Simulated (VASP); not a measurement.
Crystal: PrScO.

```
Pr Sc O
1.0
    -2.39120    2.47738    2.97996
     2.39120   -2.47738    2.97996
     2.39120    2.47738   -2.97996
Pr Sc O
1 1 1
Direct
  0.50000 0.50000 0.00000
  0.00000 0.50000 0.50000
  0.00000 0.00000 0.00000
```

The cell was generated, and may not be a known phase.

- Program: VASP 6.6.1
- Task: relaxation of cell and atoms
- Functional: PBE
- Potentials or basis: VASP PAW PBE potentials, release 64 (Pr_3, Sc_sv, O), 4f in core
- Cutoff: 600 eV
- k mesh: 6 × 6 × 6
- Occupations: gaussian, width 0.2 eV
- Spin: no spin polarisation

At the start: pressure -0.5 GPa; volume 23.54 Å³/atom.

**Question.** Where does the relaxation end?

**Answer.** Over 9 steps the energy falls by 1280.1 meV/atom and the volume is 24.20 Å³/atom (+2.8 %); space group Immm (No. 71, to 0.1 Å) before and after.

The path:
| step | energy change (eV) | largest force (eV/Å) | pressure (GPa) | volume (Å³) |
| --- | --- | --- | --- | --- |
| 1 | 0.0000 | 0.0000 | -0.52 | 70.61 |
| 2 | -3.3891 | 0.0000 | 2.47 | 67.32 |
| 3 | -3.4612 | 0.0000 | 9.60 | 65.48 |
| 4 | -3.5110 | 0.0000 | 7.40 | 65.97 |
| 5 | -3.7689 | 0.0000 | -3.92 | 76.22 |
| 6 | -3.7934 | 0.0000 | -1.72 | 73.57 |
| 7 | -3.8356 | 0.0000 | -0.06 | 72.91 |
| 8 | -3.8357 | 0.0000 | -0.18 | 72.95 |
| 9 | -3.8404 | 0.0000 | -0.21 | 72.60 |

Final structure:
```cif
data_structure
_symmetry_space_group_name_H-M 'P 1'
_symmetry_Int_Tables_number 1
_cell_length_a 4.7814
_cell_length_b 4.7814
_cell_length_c 4.7814
_cell_angle_alpha 130.356
_cell_angle_beta 86.913
_cell_angle_gamma 113.974
_cell_volume 72.60
loop_
_atom_site_label
_atom_site_type_symbol
_atom_site_fract_x
_atom_site_fract_y
_atom_site_fract_z
_atom_site_occupancy
Pr1 Pr 0.50000 0.50000 0.00000 1
Sc1 Sc 0.00000 0.50000 0.50000 1
O1 O 0.00000 0.00000 0.00000 1
```

Caveat: the run has no spin polarisation.

Cost: the PBE cell relaxation behind this (3 atoms in its input) needed 6.2 min of wall time on one MPI rank of Intel Xeon Platinum 8488C (Sapphire Rapids). Launch command: `mpirun -np 1 vasp_std > vasp.out`. The host was shared, so the time is rough.
